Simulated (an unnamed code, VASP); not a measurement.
# Two plane-wave programs on C10N

Contents of INCAR:

```
PREC     = Accurate       # precision mode
ENCUT    = 520            # plane-wave cutoff, eV
EDIFF    = 1E-7           # SCF threshold, eV
ISMEAR   = 0              # smearing method
SIGMA    = 0.05           # smearing width, eV
LREAL    = Auto         
LASPH    = True           # aspherical terms in the spheres
NELM     = 100            # most SCF steps
ALGO     = Normal         # electronic algorithm
ISIF     = 2              # what is computed and relaxed
LWAVE    = False          # write WAVECAR
LCHARG   = False          # write CHGCAR
LDIPOL   = True         
IDIPOL   = 3            
DIPOL    = 0.5 0.5 0.300
GGA      = PE             # functional
IVDW     = 12             # dispersion correction
NBANDS   = 62             # bands
```

KPOINTS

```
regular mesh
0
Gamma
  5 8 1
```

POSCAR

```
C10N
1.0
    5.0304222913      0.0000000000      0.0000000000
    0.0000000000      3.5570457144      0.0000000000
    0.0000000000      0.0000000000     23.3751415636
C N
20 2
Direct
    0.2500000000      0.0000000000      0.1711219583
    0.7500000000      0.0000000000      0.1711219583
    0.0000000000      0.2500000000      0.1711219583
    0.5000000000      0.2500000000      0.1711219583
    0.0000000000      0.5000000000      0.2249229405
    0.5000000000      0.5000000000      0.2249229405
    0.2500000000      0.7500000000      0.2249229405
    0.7500000000      0.7500000000      0.2249229405
    0.2500000000      0.0023818349      0.2785827709
    0.7500000000      0.0023818349      0.2785827709
    0.0000000000      0.2476181651      0.2785827709
    0.5000000000      0.2476181651      0.2785827709
    0.0000000000      0.5094747643      0.3338767234
    0.5000000000      0.5094747643      0.3338767234
    0.2500000000      0.7405252357      0.3338767234
    0.7500000000      0.7405252357      0.3338767234
    0.2500000000      0.0286707462      0.3796829011
    0.7500000000      0.0286707462      0.3796829011
    0.0000000000      0.2213292538      0.3796829011
    0.5000000000      0.2213292538      0.3796829011
    0.5000000000      0.5286707462      0.5037463209
    0.5000000000      0.5286707462      0.5508048595
```

Input for the unnamed code:

```yaml
crystal:
  lattice:
    - [5.0304222913, 0.0, 0.0]
    - [0.0, 3.5570457144, 0.0]
    - [0.0, 0.0, 23.3751415636]
  atoms:
    - { symbol: C, position: [0.25, 0.0, 0.1711219583] }
    - { symbol: C, position: [0.75, 0.0, 0.1711219583] }
    - { symbol: C, position: [0.0, 0.25, 0.1711219583] }
    - { symbol: C, position: [0.5, 0.25, 0.1711219583] }
    - { symbol: C, position: [0.0, 0.5, 0.2249229405] }
    - { symbol: C, position: [0.5, 0.5, 0.2249229405] }
    - { symbol: C, position: [0.25, 0.75, 0.2249229405] }
    - { symbol: C, position: [0.75, 0.75, 0.2249229405] }
    - { symbol: C, position: [0.25, 0.0023818349, 0.2785827709] }
    - { symbol: C, position: [0.75, 0.0023818349, 0.2785827709] }
    - { symbol: C, position: [0.0, 0.2476181651, 0.2785827709] }
    - { symbol: C, position: [0.5, 0.2476181651, 0.2785827709] }
    - { symbol: C, position: [0.0, 0.5094747643, 0.3338767234] }
    - { symbol: C, position: [0.5, 0.5094747643, 0.3338767234] }
    - { symbol: C, position: [0.25, 0.7405252357, 0.3338767234] }
    - { symbol: C, position: [0.75, 0.7405252357, 0.3338767234] }
    - { symbol: C, position: [0.25, 0.0286707462, 0.3796829011] }
    - { symbol: C, position: [0.75, 0.0286707462, 0.3796829011] }
    - { symbol: C, position: [0.0, 0.2213292538, 0.3796829011] }
    - { symbol: C, position: [0.5, 0.2213292538, 0.3796829011] }
    - { symbol: "N", position: [0.5, 0.5286707462, 0.5037463209] }
    - { symbol: "N", position: [0.5, 0.5286707462, 0.5508048595] }
basis:
  ecutwfc: 420
kpoints:
  mp_grid: { grid: [5, 8, 1] }
hamiltonian:
  xc: pbe
  pseudopotentials: { kind: paw, paw: { folder: soft_1 } }
  dispersion: d3bj
scf:
  occupations: { method: gaussian, width: 0.05 }
output:
  forces: true
  eigenvalues: true
efield:
  axis: 3
  dipole_correction: true
  ramp_width: 0.04
```

Alike in both runs: task single point; functional PBE; dispersion D3(BJ); k mesh 5 × 8 × 1; occupations gaussian, width 0.05 eV; no spin polarisation.

|  | VASP | unnamed code |
| --- | --- | --- |
| version | VASP 6.6.1 | unnamed code |
| potentials or method | VASP PAW PBE potentials, release 64 (C, N) | scalar-relativistic, plane waves, PAW |
| plane-wave cutoff (eV) | 520 | 420 |
| valence electrons in the cell | 90 | 90 |

The unnamed code gave:

* gap on the k mesh at the Fermi level (eV): none
* rms of the force components (eV/Å): 1.137

Q: What did VASP give for the same quantities?

A: gap on the k mesh at the Fermi level (eV): none; rms of the force components (eV/Å): 1.191.

Atom by atom the forces differ by 0.313 eV/Å (rms over components). A gap of «none» marks a metal or a gap that the smearing closes.

Noted on VASP's run: the standard files for N, O and F lose accuracy on very short bonds.

How long it took:

- unnamed code: 28 s of wall time on 2 threads of an Arm Neoverse V1, started by `dft run input.yaml --threads 2 --pin off --max-ram 6144MiB --backend cpu --events-out ev --progress --plain --runs-dir out`.

Each time is that of a single run on a host shared with other jobs, which can slow it. A run may also have computed things that aren't shown. The unnamed code was a development build. These times show the scale of the cost.
